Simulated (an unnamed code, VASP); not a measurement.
## Two plane-wave programs on Be2ZnTe3

The input INCAR:

```
  ALGO = Normal
  EDIFF = 1E-7
  ENCUT = 520
  GGA = PE
  ISIF = 2
  ISMEAR = 0
  LASPH = True
  LCHARG = True
  LELF = True
  LREAL = False
  LVHAR = True
  LWAVE = False
  NBANDS = 26
  NELM = 100
  PREC = Accurate
  SIGMA = 0.02
```

Contents of KPOINTS:

```
k-points
0
Gamma
  10 10 10
```

The input POSCAR:

```
Be2ZnTe3
1.0
   -2.0560109000      2.0560109000      8.8163977000
    2.0560109000     -2.0560109000      8.8163977000
    2.0560109000      2.0560109000     -8.8163977000
Be Zn Te
2 1 3
Direct
    0.6712000000      0.6712000000      0.0000000000
    0.3288000000      0.3288000000      0.0000000000
    0.0000000000      0.0000000000      0.0000000000
    0.5935640000      0.0935640000      0.5000000000
    0.2500000000      0.7500000000      0.5000000000
    0.9064360000      0.4064360000      0.5000000000
```

Input for the unnamed code:

```yaml
crystal:
  lattice:
    - [-2.0560109, 2.0560109, 8.8163977]
    - [2.0560109, -2.0560109, 8.8163977]
    - [2.0560109, 2.0560109, -8.8163977]
  atoms:
    - { symbol: Be, position: [0.6712, 0.6712, 0.0] }
    - { symbol: Be, position: [0.3288, 0.3288, 0.0] }
    - { symbol: Zn, position: [0.0, 0.0, 0.0] }
    - { symbol: Te, position: [0.593564, 0.093564, 0.5] }
    - { symbol: Te, position: [0.25, 0.75, 0.5] }
    - { symbol: Te, position: [0.906436, 0.406436, 0.5] }
basis:
  ecutwfc: 420
kpoints:
  mp_grid: { grid: [10, 10, 10] }
  band_path:
    path:
      - [[0.0, 0.0, 0.0], [0.0, 0.0, 0.5], [0.25, 0.25, 0.25], [0.0, 0.5, 0.0], [0.0, 0.0, 0.0], [0.5, 0.5, -0.5], [0.26359592, 0.73640408, -0.26359592]]
      - [[-0.26359592, 0.26359592, 0.26359592], [0.0, 0.0, 0.0]]
      - [[0.0, 0.0, 0.5], [-0.02719183, 0.02719183, 0.5]]
      - [[0.5, 0.5, -0.02719183], [0.5, 0.5, -0.5]]
    npoints: 14
hamiltonian:
  xc: pbe
scf:
  occupations: { method: gaussian, width: 0.02 }
  n_extra_bands: 15
output:
  forces: true
  stress: true
  eigenvalues: true
  populations: true
  dos: { projected: true, de: 0.02, nscf_kmesh: { grid: [15, 15, 15] } }
  bader: true
```

Alike in both runs: task single point; functional PBE; k mesh 10 × 10 × 10; occupations gaussian, width 0.02 eV; no spin polarisation.

```csv
,VASP,unnamed code
version,VASP 6.6.1,unnamed code
potentials or method,"VASP PAW PBE potentials, release 64 (Be, Zn, Te)","scalar-relativistic, plane waves, PAW"
plane-wave cutoff (eV),520,420
valence electrons in the cell,34,64
```

|  | VASP | unnamed code | unnamed code less VASP |
| --- | --- | --- | --- |
| gap on the k mesh at the Fermi level (eV) | 1.98 | 1.99 | +0.010 |
| least direct gap on the mesh (eV) | 1.98 | 1.99 | +0.010 |
| pressure (GPa) | 0.1 | 0.0 | -0.11 |
| rms of the force components (eV/Å) | 0.004 | 0.004 | +0.0002 |

Atom by atom the forces differ by 0.000 eV/Å (rms over components). VASP's potentials hold 34 valence electrons a cell and the unnamed code's 64, so a difference there can come from the potentials and not from the codes.

Neither program's run includes spin-orbit coupling.

Cost of the runs:

|  | unnamed code | VASP |
| --- | --- | --- |
| wall time | 83 s | not given |
| run on | 4 threads | 1 core |
| processor | Arm Neoverse V2 | Intel Xeon 8259CL |
| launch command | `dft run input.yaml --threads 4 --pin off --max-ram 8192MiB --backend cpu --events-out ev --progress --plain --runs-dir out` | `mpirun -np 1 vasp_std > vasp.out` |

Each run was timed once on a host shared with other jobs, which can slow it. A run may also have computed things that aren't shown. The unnamed code was a development build.
